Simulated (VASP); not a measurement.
# Ag (Fm-3m) in VASP: relaxation of cell and atoms with PBEsol

Aim: the relaxation of cell and atoms of Ag with PBEsol.

Everything below comes from runs of VASP 6.6.1. Logs are shortened: lines on timing, memory, paths and dates and some standing lists are left out, and cuts for length are marked.

**1. The cell of the first run**

Symmetry: Fm-3m, No. 225, cubic system. The conventional cell has a = 4.090 Å, b = 4.090 Å, c = 4.090 Å, α = 90.00°, β = 90.00°, γ = 90.00°. Within 3.8 Å of Ag (site symmetry m-3m) lie 12 Ag at 2.89 Å.

**2. Relaxation of cell and atoms, PBEsol**

Contents of INCAR:

```
  PREC = Accurate
  ENCUT = 500
  EDIFF = 1E-7
  ISMEAR = -1
  SIGMA = 0.05
  LREAL = F
  LASPH = T
  NELM = 120
  ALGO = Normal
  ISIF = 3
  LWAVE = F
  LCHARG = F
  GGA = PS
  IBRION = 2
  NSW = 80
  EDIFFG = -0.01
  GGA_COMPAT = F
  NELMIN = 4
```

Contents of KPOINTS:

```
Automatic mesh
0
Gamma
  6 6 6
```

Contents of POSCAR:

```
Ag
1.0
    4.0900000000      0.0000000000      0.0000000000
    0.0000000000      4.0900000000      0.0000000000
    0.0000000000      0.0000000000      4.0900000000
Ag
4
Direct
    0.0000000000      0.0000000000      0.0000000000
    0.0000000000      0.5000000000      0.5000000000
    0.5000000000      0.0000000000      0.5000000000
    0.5000000000      0.5000000000      0.0000000000
```

Potentials or basis: VASP PAW PBE potentials, release 64 (Ag).

Run with:

```console
> cat potpaw_PBE.64/Ag/POTCAR > POTCAR
> mpirun -np 1 vasp_std > vasp.out
```

OUTCAR:

```text
PREC = Accurate
   ENCUT = 500
   EDIFF = 1E-7
   ISMEAR = -1
   LREAL = F
   LASPH = T
   NELM = 120
   ISIF = 3
   GGA = PS
   IBRION = 2
   NSW = 80
   EDIFFG = -0.01
   NELMIN = 4

 ion  position               nearest neighbor table
   1  0.000  0.000  0.000-   2 2.89   3 2.89   4 2.89   2 2.89   3 2.89   2 2.89   4 2.89   2 2.89
                             3 2.89   4 2.89   3 2.89   4 2.89
   2  0.000  0.500  0.500-   1 2.89   3 2.89   4 2.89   1 2.89   4 2.89   1 2.89   3 2.89   1 2.89
                             3 2.89   4 2.89   4 2.89   3 2.89
   3  0.500  0.000  0.500-   1 2.89   2 2.89   4 2.89   1 2.89   4 2.89   2 2.89   4 2.89   4 2.89
                             1 2.89   2 2.89   1 2.89   2 2.89
   4  0.500  0.500  0.000-   1 2.89   2 2.89   3 2.89   2 2.89   3 2.89   1 2.89   3 2.89   3 2.89
                             1 2.89   2 2.89   2 2.89   1 2.89

  LATTYP: Found a simple cubic cell.
 ALAT       =     4.0900000000

  Lattice vectors:

 A1 = (   4.0900000000,   0.0000000000,   0.0000000000)
 A2 = (   0.0000000000,   4.0900000000,   0.0000000000)
 A3 = (   0.0000000000,   0.0000000000,   4.0900000000)

Analysis of symmetry for initial positions (statically):
=====================================================================
 Subroutine PRICEL returns following result:

  LATTYP: Found a face centered cubic cell.
 ALAT       =     4.0900000000

  Lattice vectors:

 A1 = (   2.0450000000,  -2.0450000000,   0.0000000000)
 A2 = (   2.0450000000,   0.0000000000,   2.0450000000)
 A3 = (   0.0000000000,  -2.0450000000,   2.0450000000)

   4 primitive cells build up your supercell.

 Routine SETGRP: Setting up the symmetry group for a
 simple cubic supercell.

 Subroutine GETGRP returns: Found 48 space group operations
 (whereof 48 operations were pure point group operations)
 out of a pool of 48 trial point group operations.

The static configuration has the point symmetry O_h .

Analysis of symmetry for dynamics (positions and initial velocities):
=====================================================================
 Subroutine PRICEL returns following result:

  LATTYP: Found a face centered cubic cell.
 ALAT       =     4.0900000000

  Lattice vectors:

 A1 = (   2.0450000000,  -2.0450000000,   0.0000000000)
 A2 = (   2.0450000000,   0.0000000000,   2.0450000000)
 A3 = (   0.0000000000,  -2.0450000000,   2.0450000000)

   4 primitive cells build up your supercell.

[... 87 lines left out ...]
   ions per type =               4
   NGX,Y,Z   is equivalent  to a cutoff of  12.19, 12.19, 12.19 a.u.
   NGXF,Y,Z  is equivalent  to a cutoff of  24.39, 24.39, 24.39 a.u.
 SYSTEM =  unknown system
   PREC   = accura    normal or accurate (medium, high low for compatibility)
   ISTART =      0    job   : 0-new  1-cont  2-samecut
   ICHARG =      2    charge: 1-file 2-atom 10-const
   ISPIN  =      1    spin polarized calculation?
   LNONCOLLINEAR =      F non collinear calculations
   LSORBIT =      F    spin-orbit coupling
   LASPH  =      T    aspherical Exc in radial PAW
   ENCUT  =  500.0 eV  36.75 Ry    6.06 a.u.   7.46  7.46  7.46*2*pi/ulx,y,z
   NELM   =    120;   NELMIN=  4; NELMDL= -5     # of ELM steps
   EDIFF  = 0.1E-06   stopping-criterion for ELM
   LREAL  =      F    real-space projection
   EDIFFG = -.1E-01   stopping-criterion for IOM
   NSW    =     80    number of steps for IOM
   IBRION =      2    ionic relax: 0-MD 1-quasi-New 2-CG
   NFREE  =      1    steps in history (QN), initial steepest desc. (CG)
   ISIF   =      3    stress and relaxation
   ISYM   =      2    0-nonsym 1-usesym 2-fastsym
   POTIM  = 0.5000    time-step for ionic-motion
   TEBEG  =    0.0;   TEEND  =   0.0 temperature during run
   PSTRESS=    0.0 pullay stress
   NELECT =      44.0000    total number of electrons
   NUPDOWN=      -1.0000    fix difference up-down
   EMIN   =  10.00;   EMAX   =-10.00  energy-range for DOS
   EFERMI =   0.00;   METHOD = LEGACY
   ISMEAR =    -1;   SIGMA  =   0.05  broadening in eV -4-tet -1-fermi 0-gaus
   EFERMI_NEDOS =   21; number of points for ismear=-14 and -15
   IALGO  =     38    algorithm
   IMIX   =      4    mixing-type and parameters
     AMIX     =   0.40;   BMIX     =  1.00
     AMIX_MAG =   1.60;   BMIX_MAG =  1.00
  volume/ion in A,a.u.               =      17.10       115.43
  Fermi-wavevector in a.u.,A,eV,Ry     =   1.413088  2.670348 27.168338  1.996817
  Thomas-Fermi vector in A             =   2.534769
   LORBIT       =      0    0 simple, 1 ext, 2 COOP (PROOUT), +10 PAW based schemes
   GGA     = PS    functional components
   LHFCALC =     F    Hartree Fock is set to
   AEXX    =    0.0000 exact exchange contribution
   IVDW    =     0    specifies the selected vdW correction
   LEPSILON=     F    determine dielectric tensor
   LRPA    =     F    only Hartree local field effects (RPA)
 conjugate gradient relaxation of ions
 non-spin polarized calculation
  energy-cutoff  :      500.00
  volume of cell :       68.42
 maximum number of plane-waves:      1755
 NGX is ok and might be reduce to    30

--------------------------------------- Ionic step        1  -------------------------------------------

 number of electron      44.0000009 magnetization

 Free energy of the ion-electron system (eV)
  ---------------------------------------------------
  ext. energy  EPLUGINS =         0.00000000
  ---------------------------------------------------
  free energy    TOTEN  =       -13.20583276 eV

  energy without entropy =      -13.18923573  energy(sigma->0) =      -13.19753424

------------------------ aborting loop because EDIFF is reached ----------------------------------------

  FORCE on cell =-STRESS in cart. coord.  units (eV):
  Direction    XX          YY          ZZ          XY          YZ          ZX
  --------------------------------------------------------------------------------------
  -------------------------------------------------------------------------------------
  Total       -1.2457136     -1.2457136     -1.2457136      0.0000000     -0.0000000      0.0000000
  in kB      -29.1715078    -29.1715078    -29.1715078      0.0000000     -0.0000000      0.0000000
  external PRESSURE =     -29.1715078 kB  Pullay stress =       0.0000000 kB
[... 63 lines left out ...]
--------------------------------------- Ionic step        3  -------------------------------------------

 number of electron      43.9999964 magnetization

 Free energy of the ion-electron system (eV)
  ---------------------------------------------------
  ext. energy  EPLUGINS =         0.00000000
  ---------------------------------------------------
  free energy    TOTEN  =       -13.22284760 eV

  energy without entropy =      -13.20587872  energy(sigma->0) =      -13.21436316

 E-fermi :   8.5345     XC(G=0): -12.5537

 val. band max:        8.3729033204   @ k =   0.3333   0.3333   0.0000
 cond. band min:       8.5780375556   @ k =   0.3333   0.3333   0.1667
 fundamental gap:      0.2051342352
 Fermi energy:         8.5345440113

 k-point     1 :       0.0000    0.0000    0.0000
  band No.  band energies     occupation
      1       0.5573      2.00000
      2       1.9823      2.00000
      3       1.9823      2.00000
      4       1.9823      2.00000
      5       2.1358      2.00000
      6       2.1358      2.00000
[... 600 lines left out ...]
  FREE ENERGIE OF THE ION-ELECTRON SYSTEM (eV)
  ---------------------------------------------------
  free  energy   TOTEN  =       -13.2228476011 eV

  energy  without entropy=      -13.2058787152  energy(sigma->0) =      -13.21436316

 reached required accuracy - stopping structural energy minimisation
```

CONTCAR:

```text
Ag
   1.00000000000000
     4.0535740796398425   -0.0000000000000000    0.0000000000000000
     0.0000000000000000    4.0535740796398425   -0.0000000000000000
    -0.0000000000000000   -0.0000000000000000    4.0535740796398425
  Ag
     4
Direct
     0.0000000000000000    0.0000000000000000    0.0000000000000000
     0.0000000000000000    0.5000000000000000    0.5000000000000000
     0.5000000000000000    0.0000000000000000    0.5000000000000000
     0.5000000000000000    0.5000000000000000    0.0000000000000000

  0.00000000E+00  0.00000000E+00  0.00000000E+00
  0.00000000E+00  0.00000000E+00  0.00000000E+00
  0.00000000E+00  0.00000000E+00  0.00000000E+00
  0.00000000E+00  0.00000000E+00  0.00000000E+00
```

It took 93 s on 1 thread of Intel Xeon 8481C, shared host; peak memory 0.18 GiB.

What came out:

| Item | Value |
| --- | --- |
| Free energy | -13.2228 eV |
| Relaxed volume | 16.65 Å³/atom |
| Relaxed cell | a = 4.054 Å, b = 4.054 Å, c = 4.054 Å, α = 90.00°, β = 90.00°, γ = 90.00° |
| Space group after relaxing (to 0.1 Å) | Fm-3m (No. 225) |
| Energy gained by relaxing | 4.3 meV/atom |
| Ionic steps | 3 |
| Pressure after relaxing | 0.0 GPa |
| Band gap on the k mesh | zero (bands 22 and 23 overlap by 2.05 eV) |

Step by step:
```
step  energy change (eV)  largest force (eV/Å)  pressure (GPa)  volume (Å³)
   1              0.0000                0.0000           -2.92        68.42
   2             -0.0085                0.0000            2.29        65.38
   3             -0.0170                0.0000           -0.01        66.61
```

Final structure:
```
CELL_PARAMETERS angstrom
4.05357 0.00000 0.00000
0.00000 4.05357 0.00000
0.00000 0.00000 4.05357
ATOMIC_POSITIONS crystal
Ag 0.00000 0.00000 0.00000
Ag 0.00000 0.50000 0.50000
Ag 0.50000 0.00000 0.50000
Ag 0.50000 0.50000 0.00000
```

Caveat: the PAW data sets were made with another functional, which shifts forces and pressure a little.

The gap in the log of VASP goes by the Fermi energy; the results here count the filled bands.